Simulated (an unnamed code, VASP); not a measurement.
# Two plane-wave programs on MgO

```
CELL_PARAMETERS angstrom
3.18957 0.00000 0.00000
-1.59479 2.76225 0.00000
0.00000 0.00000 5.21855
ATOMIC_POSITIONS crystal
Mg 0.33333 0.66667 0.99852
Mg 0.66667 0.33333 0.49852
O 0.33333 0.66667 0.37648
O 0.66667 0.33333 0.87648
```

Change from the starting cell: epitaxial_xy strain -3.0%.

Alike in both runs: task single point; functional HSE06; k mesh 6 × 6 × 4; no spin polarisation.

|  | VASP | unnamed code |
| --- | --- | --- |
| version | VASP 6.6.1 | unnamed code |
| potentials or method | VASP PAW PBE potentials, release 64 (Mg, O) | plane waves, PAW |
| plane-wave cutoff (eV) | 520 | 420 |
| occupations | gaussian, width 0.01 eV | fixed |
| valence electrons in the cell | 16 | 32 |

|  | VASP | unnamed code | unnamed code less VASP |
| --- | --- | --- | --- |
| gap on the k mesh at the Fermi level (eV) | 5.53 | 5.56 | +0.027 |
| pressure (GPa) | 4.2 | 4.2 | +0.02 |
| traceless stress, the component that is largest in VASP (GPa) | -4.25 | -4.21 | +0.040 |

VASP's potentials hold 16 valence electrons a cell and the unnamed code's 32, so a difference there can come from the potentials and not from the codes. The unnamed code's warnings: stress exchange threshold loose, stress scf threshold loose.

How long it took:

|  | VASP | unnamed code |
| --- | --- | --- |
| wall time | not given | 30 s |
| run on | 1 core | 2 threads |
| processor | Intel Xeon 8259CL | AMD EPYC 7R13 (Zen 3) |
| GPUs | none | 1 NVIDIA H100 GPU |
| launch command | `mpirun -np 1 vasp_std > vasp.out` | not recorded |

Each run was timed once on a shared host, so it is rough. A time includes anything else that the run computed. The unnamed code was a development build.
